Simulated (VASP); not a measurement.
# Ca in VASP: a series of runs

Ca is run at these levels: PBE; tasks: single point, relaxation of cell and atoms.

All numbers are computed with VASP 6.6.1; they aren't measurements. Logs are shortened: lines on timing, memory, paths and dates and some standing lists are left out, and cuts for length are marked.

## (1) The cell of the first run

The cell holds a slab with vacuum, 1 atom: a = 3.741 Å, b = 3.741 Å, c = 16.000 Å, α = 90.00°, β = 90.00°, γ = 120.00°.

## (2) Single point, PBE (plane stretched by 0.97)

INCAR

```
PREC = Accurate ; ENCUT = 400
EDIFF = 1E-6 ; ISMEAR = -1
SIGMA = 0.05 ; LREAL = False
LASPH = True ; NELM = 120
ALGO = Normal ; ISIF = 2
LWAVE = False ; LCHARG = False
LDIPOL = True ; IDIPOL = 3
DIPOL = 0.5 0.5 0.500 ; GGA = PE
NBANDS = 11 ; GGA_COMPAT = False
NELMDL = -8
```

KPOINTS

```
regular mesh
0
Gamma
  15 15 1
```

POSCAR

```
Ca
1.0
    3.7410277556      0.0000000000      0.0000000000
   -1.8705138778      3.2398250726      0.0000000000
    0.0000000000      0.0000000000     16.0000000000
Ca
1
Direct
    0.0000000000      0.0000000000      0.5000000000
```

Potentials or basis: VASP PAW PBE potentials, release 64 (Ca_sv).

On the command line:

```sh
$ cat potpaw_PBE.64/Ca_sv/POTCAR > POTCAR
$ mpirun -np 1 vasp_std > vasp.out
```

OUTCAR:

```text
PREC = Accurate
   ENCUT = 400
   EDIFF = 1E-6
   ISMEAR = -1
   LREAL = False
   LASPH = True
   NELM = 120
   ISIF = 2
   GGA = PE
   NELMDL = -8

 ion  position               nearest neighbor table
   1  0.000  0.000  0.500-

  LATTYP: Found a hexagonal cell.
 ALAT       =     3.7410277556
 C/A-ratio  =     4.2768995702

  Lattice vectors:

 A1 = (   3.7410277556,   0.0000000000,   0.0000000000)
 A2 = (  -1.8705138778,   3.2398250726,   0.0000000000)
 A3 = (   0.0000000000,   0.0000000000,  16.0000000000)

Analysis of symmetry for initial positions (statically):
=====================================================================
 Subroutine PRICEL returns:
 Original cell was already a primitive cell.

 Routine SETGRP: Setting up the symmetry group for a
 hexagonal supercell.

 Subroutine GETGRP returns: Found 24 space group operations
 (whereof 24 operations were pure point group operations)
 out of a pool of 24 trial point group operations.

The static configuration has the point symmetry D_6h.

Analysis of symmetry for dynamics (positions and initial velocities):
=====================================================================
 Subroutine PRICEL returns:
 Original cell was already a primitive cell.

 Routine SETGRP: Setting up the symmetry group for a
 hexagonal supercell.

 Subroutine GETGRP returns: Found 24 space group operations
 (whereof 24 operations were pure point group operations)
 out of a pool of 24 trial point group operations.

The dynamic configuration has the point symmetry D_6h.

 Subroutine INISYM returns: Found 24 space group operations
 (whereof 24 operations are pure point group operations),
 and found     1 'primitive' translations

----------------------------------------------------------------------------------------

                                     Primitive cell

  volume of cell :     193.9244

  direct lattice vectors                    reciprocal lattice vectors
     3.741027756  0.000000000  0.000000000     0.267306223  0.154329320  0.000000000
    -1.870513878  3.239825073  0.000000000     0.000000000  0.308658640  0.000000000
     0.000000000  0.000000000 16.000000000     0.000000000  0.000000000  0.062500000

  length of vectors
     3.741027756  3.741027756 16.000000000     0.308658640  0.308658640  0.062500000

  position of ions in fractional coordinates (direct lattice)
     0.000000000  0.000000000  0.500000000

  ion indices of the primitive-cell ions
   primitive index   ion index
                 1           1

----------------------------------------------------------------------------------------

 KPOINTS: regular mesh

Automatic generation of k-mesh.
 Grid dimensions read from file:
 generate k-points for:   15   15    1

 Generating k-lattice:

  Cartesian coordinates                     Fractional coordinates (reciprocal lattice)
     0.017820415  0.010288621  0.000000000     0.066666667 -0.000000000  0.000000000
     0.000000000  0.020577243  0.000000000     0.000000000  0.066666667  0.000000000
     0.000000000  0.000000000  0.062500000     0.000000000  0.000000000  1.000000000

  Length of vectors
     0.020577243  0.020577243  0.062500000

  Shift w.r.t. Gamma in fractional coordinates (k-lattice)
     0.000000000  0.000000000  0.000000000

 Subroutine IBZKPT returns following result:
 ===========================================

 Found     27 irreducible k-points:

 Following reciprocal coordinates:
            Coordinates               Weight
  0.000000  0.000000  0.000000      1.000000
  0.066667 -0.000000  0.000000      6.000000
  0.133333  0.000000  0.000000      6.000000
  0.200000 -0.000000  0.000000      6.000000
  0.266667  0.000000  0.000000      6.000000
  0.333333  0.000000  0.000000      6.000000
[... 16 lines left out ...]
  0.333333  0.200000  0.000000     12.000000
  0.400000  0.200000  0.000000      6.000000
 [... further k-points ...]
   k-points           NKPTS =     27   k-points in BZ     NKDIM =     27   number of bands    NBANDS=     11
   number of dos      NEDOS =    301   number of ions     NIONS =      1
   total plane-waves  NPLWV =  62208
   dimension x,y,z NGX =    24 NGY =   24 NGZ =  108
   dimension x,y,z NGXF=    48 NGYF=   48 NGZF=  216
   ions per type =               1
   NGX,Y,Z   is equivalent  to a cutoff of  10.67, 10.67, 11.22 a.u.
   NGXF,Y,Z  is equivalent  to a cutoff of  21.33, 21.33, 22.44 a.u.
 SYSTEM =  unknown system
   PREC   = accura    normal or accurate (medium, high low for compatibility)
   ISTART =      0    job   : 0-new  1-cont  2-samecut
   ICHARG =      2    charge: 1-file 2-atom 10-const
   ISPIN  =      1    spin polarized calculation?
   LNONCOLLINEAR =      F non collinear calculations
   LSORBIT =      F    spin-orbit coupling
   LASPH  =      T    aspherical Exc in radial PAW
   ENCUT  =  400.0 eV  29.40 Ry    5.42 a.u.   6.10  6.10 26.09*2*pi/ulx,y,z
   NELM   =    120;   NELMIN=  2; NELMDL= -8     # of ELM steps
   EDIFF  = 0.1E-05   stopping-criterion for ELM
   LREAL  =      F    real-space projection
   EDIFFG = 0.1E-04   stopping-criterion for IOM
   NSW    =      0    number of steps for IOM
   IBRION =     -1    ionic relax: 0-MD 1-quasi-New 2-CG
   NFREE  =      0    steps in history (QN), initial steepest desc. (CG)
   ISIF   =      2    stress and relaxation
   ISYM   =      2    0-nonsym 1-usesym 2-fastsym
   POTIM  = 0.5000    time-step for ionic-motion
   TEBEG  =    0.0;   TEEND  =   0.0 temperature during run
   PSTRESS=    0.0 pullay stress
   NELECT =      10.0000    total number of electrons
   NUPDOWN=      -1.0000    fix difference up-down
   EMIN   =  10.00;   EMAX   =-10.00  energy-range for DOS
   EFERMI =   0.00;   METHOD = LEGACY
   ISMEAR =    -1;   SIGMA  =   0.05  broadening in eV -4-tet -1-fermi 0-gaus
   EFERMI_NEDOS =   21; number of points for ismear=-14 and -15
   IALGO  =     38    algorithm
   IMIX   =      4    mixing-type and parameters
     AMIX     =   0.40;   BMIX     =  1.00
     AMIX_MAG =   1.60;   BMIX_MAG =  1.00
  volume/ion in A,a.u.               =     193.92      1308.67
  Fermi-wavevector in a.u.,A,eV,Ry     =   0.609346  1.151497  5.051879  0.371303
  Thomas-Fermi vector in A             =   1.664508
   LORBIT       =      0    0 simple, 1 ext, 2 COOP (PROOUT), +10 PAW based schemes
   GGA     = PE    functional components
   LHFCALC =     F    Hartree Fock is set to
   AEXX    =    0.0000 exact exchange contribution
   IVDW    =     0    specifies the selected vdW correction
   LEPSILON=     F    determine dielectric tensor
   LRPA    =     F    only Hartree local field effects (RPA)
 non-spin polarized calculation
  energy-cutoff  :      400.00
  volume of cell :      193.92
 maximum number of plane-waves:      3558
   NGX = 13   NGY = 13   NGZ = 53

 dipolmoment           0.000000      0.000000     -0.000000 electrons x Angstroem

 number of electron      10.0000003 magnetization

 dipolmoment           0.000000      0.000000      0.000000 electrons x Angstroem

 Free energy of the ion-electron system (eV)
  ---------------------------------------------------
  ext. energy  EPLUGINS =         0.00000000
  ---------------------------------------------------
  free energy    TOTEN  =        -1.14554758 eV

  energy without entropy =       -1.13408141  energy(sigma->0) =       -1.13981450

 E-fermi :  -1.6911     XC(G=0):  -2.6693

 val. band max:       -1.7076019424   @ k =   0.1333   0.0000   0.0000
 cond. band min:      -1.6768584615   @ k =   0.4000   0.2000   0.0000
 fundamental gap:      0.0307434809
 Fermi energy:        -1.6910727983

 k-point     1 :       0.0000    0.0000    0.0000
  band No.  band energies     occupation
      1     -44.3407      2.00000
      2     -25.4510      2.00000
      3     -25.1744      2.00000
      4     -25.1744      2.00000
      5      -4.8985      2.00000
      6      -1.8332      1.88977
      7      -0.9272      0.00000
      8       0.3591      0.00000
      9       0.3591      0.00000
     10       0.9315      0.00000
     11       1.4089      0.00000

 k-point     2 :       0.0667   -0.0000    0.0000
  band No.  band energies     occupation
      1     -44.3400      2.00000
      2     -25.4501      2.00000
      3     -25.1814      2.00000
      4     -25.1760      2.00000
      5      -4.8211      2.00000
      6      -1.8006      1.79884
      7      -0.8786      0.00000
      8       0.2780      0.00000
      9       0.4155      0.00000
     10       0.9879      0.00000
     11       1.2715      0.00000

 k-point     3 :       0.1333    0.0000    0.0000
  band No.  band energies     occupation
      1     -44.3381      2.00000
      2     -25.4474      2.00000
      3     -25.2013      2.00000
      4     -25.1807      2.00000
      5      -4.5927      2.00000
      6      -1.7076      1.16380
      7      -0.7390      0.00000
      8       0.0636      0.00000
      9       0.5815      0.00000
     10       1.1574      0.00000
     11       1.2265      0.00000
[... 267 lines left out ...]
 k-point    23 :       0.3333    0.2000    0.0000
  band No.  band energies     occupation
      1     -44.3242      2.00000
      2     -25.4285      2.00000
      3     -25.3127      2.00000
      4     -25.2438      2.00000
      5      -1.9368      1.98543
      6      -1.2133      0.00014
      7      -0.8650      0.00000
      8       0.2857      0.00000
      9       0.3285      0.00000
     10       2.2896      0.00000
     11       2.3686      0.00000

 k-point    24 :       0.4000    0.2000    0.0000
  band No.  band energies     occupation
      1     -44.3236      2.00000
      2     -25.4277      2.00000
      3     -25.3159      2.00000
      4     -25.2476      2.00000
      5      -1.6769      0.85881
      6      -1.2966      0.00075
      7      -0.8027      0.00000
      8       0.2457      0.00000
      9       0.2807      0.00000
     10       2.5087      0.00000
     11       2.5166      0.00000

 [... further k-points ...]

------------------------ aborting loop because EDIFF is reached ----------------------------------------

 vacuum level on the upper side and lower side of the slab       (xc-potential included)        -0.142        -0.142

  FORCE on cell =-STRESS in cart. coord.  units (eV):
  Direction    XX          YY          ZZ          XY          YZ          ZX
  --------------------------------------------------------------------------------------
  -------------------------------------------------------------------------------------
  Total        0.5037459      0.5037459     -0.0099535      0.0000000      0.0000000      0.0000000
  in kB        4.1618804      4.1618804     -0.0822345      0.0000000      0.0000000      0.0000000
  external PRESSURE =       2.7471755 kB  Pullay stress =       0.0000000 kB

 VOLUME and BASIS-vectors are now :
 -----------------------------------------------------------------------------
  energy-cutoff  :      400.00
  volume of cell :      193.92
      direct lattice vectors                 reciprocal lattice vectors
     3.741027756  0.000000000  0.000000000     0.267306223  0.154329320  0.000000000
    -1.870513878  3.239825073  0.000000000     0.000000000  0.308658640  0.000000000
     0.000000000  0.000000000 16.000000000     0.000000000  0.000000000  0.062500000

 POSITION                                       TOTAL-FORCE (eV/Angst)
 -----------------------------------------------------------------------------------
      0.00000      0.00000      8.00000        -0.000000      0.000000      0.000000
 -----------------------------------------------------------------------------------
    total drift:                                0.000000      0.000000      0.000000

  FREE ENERGIE OF THE ION-ELECTRON SYSTEM (eV)
  ---------------------------------------------------
  free  energy   TOTEN  =        -1.1455475798 eV

  energy  without entropy=       -1.1340814118  energy(sigma->0) =       -1.13981450

 vacuum level on the upper side and lower side of the slab         1.141         1.141
```

Wall time 35 s (1 thread of Intel Xeon 8481C, shared host); peak memory 0.24 GiB.

Results:

| Quantity | Value |
| --- | --- |
| Free energy | -1.1455 eV |
| Band gap on the k mesh | zero (bands 5 and 6 overlap by 0.51 eV) |

Caveat: the cell differs from its parent crystal (plane stretched by 0.97).

## (3) Relaxation of cell and atoms, PBE

This run uses another cell than the first one.

INCAR

```
SYSTEM = Ca
ALGO     = Normal         ! electronic algorithm
DIPOL    = 0.5 0.5 0.462
EDIFF    = 1E-7           ! SCF threshold, eV
EDIFFG   = -0.01          ! ionic threshold
ENCUT    = 500            ! plane-wave cutoff, eV
GGA      = PE             ! functional
GGA_COMPAT= .FALSE.      
IBRION   = 2              ! ionic algorithm
IDIPOL   = 3            
ISIF     = 3              ! what is computed and relaxed
ISMEAR   = -1             ! smearing method
LASPH    = .TRUE.         ! aspherical terms in the spheres
LCHARG   = .FALSE.        ! write CHGCAR
LDIPOL   = .TRUE.       
LREAL    = .FALSE.        ! projectors in reciprocal space
LWAVE    = .FALSE.        ! write WAVECAR
NELM     = 120            ! most SCF steps
NELMDL   = -8           
NELMIN   = 4            
NSW      = 32             ! ionic steps
PREC     = Accurate       ! precision mode
SIGMA    = 0.05           ! smearing width, eV
```

KPOINTS

```
k-points
0
G
  12 12 1
  0 0 0
```

POSCAR

```
Ca
1.0
    3.8567296450      0.0000000000      0.0000000000
   -1.9283648225      3.3400258480      0.0000000000
    0.0000000000      0.0000000000     23.8000000000
Ca
1
Direct
    0.0000000000      0.0000000000      0.4621848740
```

Potentials or basis: VASP PAW PBE potentials, release 64 (Ca_sv).

On the command line:

```sh
$ cat potpaw_PBE.64/Ca_sv/POTCAR > POTCAR
$ mpirun -np 1 vasp_std > vasp.out
```

Run time: 2.1 min. Hardware: 1 thread of Intel Xeon 8481C, shared host; peak memory 0.4 GiB.

The run converged. Its results:

| Property | Result |
| --- | --- |
| Free energy | -1.1584 eV |
| Relaxed cell | a = 3.860 Å, b = 3.860 Å, c = 23.791 Å, α = 90.00°, β = 90.00°, γ = 120.00° |
| Space group after relaxing (to 0.1 Å) | P6/mmm (No. 191) |
| Energy gained by relaxing | 0.0 meV/atom |
| Ionic steps | 2 |
| Band gap on the k mesh | zero (bands 5 and 6 overlap by 0.43 eV) |

Final structure:
```
Ca
1.0
     3.86016    0.00000    0.00000
    -1.93008    3.34300    0.00000
     0.00000    0.00000   23.79066
Ca
1
Direct
  0.00000 0.00000 0.46218
```

Levels at points of the mesh, in eV from the Fermi level:
```csv
k point,band 2,band 3,band 4,band 5,band 6,band 7,band 8,band 9
"(0.00, 0.00, 0.00)",-23.94,-23.68,-23.68,-3.13,-0.12,0.77,1.92,1.92
"(0.50, 0.00, 0.00)",-23.92,-23.80,-23.71,-0.45,0.33,0.61,1.74,2.49
```

## (4) Single point, PBE (plane stretched by 1.03)

INCAR

```
PREC = Accurate
ENCUT = 400
EDIFF = 1E-6
ISMEAR = -1
SIGMA = 0.05
LREAL = False
LASPH = True
NELM = 120
ALGO = Normal
ISIF = 2
LWAVE = False
LCHARG = False
LDIPOL = True
IDIPOL = 3
DIPOL = 0.5 0.5 0.500
GGA = PE
NBANDS = 11
GGA_COMPAT = False
NELMDL = -8
```

KPOINTS

```
Automatic mesh
0
Gamma
  12 12 1
```

POSCAR

```
Ca
1.0
    3.9724315343      0.0000000000      0.0000000000
   -1.9862157672      3.4402266235      0.0000000000
    0.0000000000      0.0000000000     16.0000000000
Ca
1
Direct
    0.0000000000      0.0000000000      0.5000000000
```

On the command line:

```sh
$ cat potpaw_PBE.64/Ca_sv/POTCAR > POTCAR
$ mpirun -np 1 vasp_std > vasp.out
```

Run time: 41 s. Hardware: 1 thread of Intel Xeon 8481C, shared host; peak memory 0.25 GiB.

Results (log left out):

| Quantity | Value |
| --- | --- |
| Free energy | -1.1488 eV |
| Band gap on the k mesh | zero (bands 5 and 6 overlap by 0.36 eV) |

Levels at points of the mesh, in eV from the Fermi level:
```tsv
k point	band 1	band 2	band 3	band 4	band 5	band 6	band 7	band 8	band 9	band 10
(0.00, 0.00, 0.00)	-42.99	-24.09	-23.84	-23.84	-3.03	-0.08	0.78	1.82	1.82	2.63
(0.50, 0.00, 0.00)	-42.98	-24.08	-23.92	-23.86	-0.43	0.24	0.63	1.62	2.32	3.03
```

Caveat: the cell differs from its parent crystal (plane stretched by 1.03).

## (5) Single point, PBE

This run uses another cell than the first one.

INCAR

```
  PREC = Accurate
  ENCUT = 400
  EDIFF = 1E-6
  ISMEAR = -1
  SIGMA = 0.05
  LREAL = False
  LASPH = True
  NELM = 120
  ALGO = Normal
  ISIF = 2
  LWAVE = False
  LCHARG = False
  LDIPOL = True
  IDIPOL = 3
  DIPOL = 0.5 0.5 0.462
  GGA = PE
  NBANDS = 11
  GGA_COMPAT = False
  NELMDL = -8
```

KPOINTS

```
regular mesh
0
Gamma
  12 12 1
```

POSCAR

```
Ca
1.0
    3.8567296449      0.0000000000      0.0000000000
   -1.9283648225      3.3400258480      0.0000000000
    0.0000000000      0.0000000000     23.8000000000
Ca
1
Direct
    0.0000000000      0.0000000000      0.4621848740
```

On the command line:

```sh
$ cat potpaw_PBE.64/Ca_sv/POTCAR > POTCAR
$ mpirun -np 1 vasp_std > vasp.out
```

It took 96 s on 1 thread of Intel Xeon 8481C, shared host; peak memory 0.32 GiB.

It converged, with:

```
Free energy            : -1.1589 eV
Band gap on the k mesh : zero (bands 5 and 6 overlap by 0.43 eV)
```

Levels at points of the mesh, in eV from the Fermi level:
| k point | band 3 | band 4 | band 5 | band 6 | band 7 | band 8 |
| --- | --- | --- | --- | --- | --- | --- |
| (0.00, 0.00, 0.00) | -23.68 | -23.68 | -3.13 | -0.12 | 0.77 | 1.92 |
| (0.50, 0.00, 0.00) | -23.79 | -23.70 | -0.45 | 0.33 | 0.61 | 1.75 |

## (6) Summary

```tsv
task	cell	k mesh	cutoff (eV)	gap on the mesh (eV)
single point	a = 3.741, b = 3.741, c = 16.000 Å, angles 90.0, 90.0, 120.0°, 1 atom	15 × 15 × 1	400	none
relaxation of cell and atoms	relaxed from a = 3.857, b = 3.857, c = 23.800 Å, angles 90.0, 90.0, 120.0°, 1 atom	12 × 12 × 1	500	none
single point	a = 3.972, b = 3.972, c = 16.000 Å, angles 90.0, 90.0, 120.0°, 1 atom	12 × 12 × 1	400	none
single point	a = 3.857, b = 3.857, c = 23.800 Å, angles 90.0, 90.0, 120.0°, 1 atom	12 × 12 × 1	400	none
```

Alike in all rows: level PBE; potentials or basis VASP PAW PBE potentials, release 64 (Ca_sv); no spin polarisation; smearing fermi-dirac 0.05 eV.

Absolute energies hang on the potentials; compare differences alone.

The gap in the log of VASP goes by the Fermi energy; the results here count the filled bands.